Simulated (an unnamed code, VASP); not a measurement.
Ta3Cu in VASP and in the unnamed code

The input INCAR:

```
SYSTEM = Ta3Cu
ALGO = Fast
EDIFF = 1E-7
EDIFFG = -0.01
ENCUT = 600
GGA = RE
IBRION = 2
ISIF = 3
ISMEAR = -1
LASPH = .True.
LCHARG = .False.
LREAL = .False.
LWAVE = .False.
NELM = 100
NSW = 60
PREC = Accurate
SIGMA = 0.05
```

File KPOINTS:

```
k-points
0
Gamma
  7 7 7
  0 0 0
```

The input POSCAR:

```
Ta3Cu
1.0
   -2.0065070000      2.0065070000      4.2081700000
    2.0065070000     -2.0065070000      4.2081700000
    2.0065070000      2.0065070000     -4.2081700000
Ta Cu
3 1
Direct
    0.5000000000      0.5000000000      0.0000000000
    0.2500000000      0.7500000000      0.5000000000
    0.7500000000      0.2500000000      0.5000000000
    0.0000000000      0.0000000000      0.0000000000
```

The input input.yaml:

```yaml
crystal:
  lattice:
    - [-2.006507, 2.006507, 4.20817]
    - [2.006507, -2.006507, 4.20817]
    - [2.006507, 2.006507, -4.20817]
  atoms:
    - { symbol: Ta, position: [0.5, 0.5, 0.0] }
    - { symbol: Ta, position: [0.25, 0.75, 0.5] }
    - { symbol: Ta, position: [0.75, 0.25, 0.5] }
    - { symbol: Cu, position: [0.0, 0.0, 0.0] }
hamiltonian:
  xc: revpbe
  pseudopotentials: { kind: paw }
kpoints:
  mp_grid: { grid: [7, 7, 7] }
scf:
  occupations: { method: fermi_dirac, width: 0.05 }
output:
  forces: true
  stress: true
  eigenvalues: true
relax:
  f_tol: 0.01
  max_steps: 40
  cell: { stress_tol: 0.05 }
```

Alike in both runs: task relaxation of cell and atoms; functional revPBE; k mesh 7 × 7 × 7; occupations fermi-dirac, width 0.05 eV; no spin polarisation.

```csv
,VASP,unnamed code
version,VASP 6.6.1,unnamed code
potentials or method,"VASP PAW PBE potentials, release 64 (Ta_pv, Cu)",unnamed-code PAW
plane-wave cutoff (eV),600,420
valence electrons in the cell,44,58
```

VASP gave:

| Quantity | Value |
| --- | --- |
| gap on the k mesh at the Fermi level, each at its own relaxed structure (eV) | none |
| relaxed volume (Å³/atom) | 17.24 |
| relaxed length of the cell vector where the two differ most in proportion (Å) | 5.096 |

Question: What did the unnamed code give for the same quantities?

Answer: gap on the k mesh at the Fermi level, each at its own relaxed structure (eV): none; relaxed volume (Å³/atom): 17.22; relaxed length of the cell vector where the two differ most in proportion (Å): 5.098.

VASP's potentials were made for PBE, not for revPBE. A gap of «none» marks a metal or a gap that the smearing closes. VASP's potentials hold 44 valence electrons a cell and the unnamed code's 58, so a difference there can come from the potentials and not from the codes.

Neither program's run includes spin-orbit coupling. Noted on the unnamed code's run: the plane-wave basis is chosen anew once the cell has moved, so the energies of steps on either side of that aren't comparable.

How long it took:

|  | VASP | unnamed code |
| --- | --- | --- |
| wall time | not given | 16 s |
| run on | 1 core | 2 threads |
| processor | Intel Xeon Platinum 8259CL (Skylake/Cascade Lake) | Arm Neoverse V2 |
| launch command | `mpirun -np 1 vasp_std > vasp.out` | `dft run input.yaml --threads 2 --pin off --max-ram 5632MiB --backend cpu --events-out ev --progress --plain --runs-dir out` |

Each run was timed once on a host shared with other jobs, which can slow it. The unnamed code's time covers its whole relaxation, of 5 steps. The unnamed code was a development build. These times show the scale of the cost.
